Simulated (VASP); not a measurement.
The system is ScPd3.

```
Sc Pd
1.0
     3.98200    0.00000    0.00000
     0.00000    3.98200    0.00000
     0.00000    0.00000    3.98200
Sc Pd
1 3
Cartesian
  0.0000 0.0000 0.0000
  0.0000 1.9910 1.9910
  1.9910 0.0000 1.9910
  1.9910 1.9910 0.0000
```

Base run:

| Item | Value |
| --- | --- |
| Program | VASP 6.6.1 |
| Functional | LDA |
| Potentials or basis | VASP PAW LDA potentials, release 64 (Sc_sv, Pd) |
| Cutoff | 500 eV |
| k mesh | 5 × 5 × 5 |
| Occupations | fermi-dirac, width 0.5 eV |
| Spin | no spin polarisation |

Its results: band gap on the k mesh zero (an odd number of electrons rules out a gap without spin polarisation); pressure -6.9 GPa.

The run is repeated on the same cell with these changes: occupations from fermi-dirac, width 0.5 eV to fermi-dirac, width 0.2 eV. What comes out?

Band gap on the k mesh zero (an odd number of electrons rules out a gap without spin polarisation); pressure -9.3 GPa.

Caveats: the cell stands under tension; so wide a smearing shifts energies and pressures (at least some runs).

Run times: of two timed runs behind this (LDA single point; inputs of 4 atoms), the shorter needed 17 s of wall time and the longer 38 s, on one MPI rank of Intel Xeon (Emerald Rapids). Launch command: `mpirun -np 1 vasp_std > vasp.out`. The hosts were shared with other jobs.
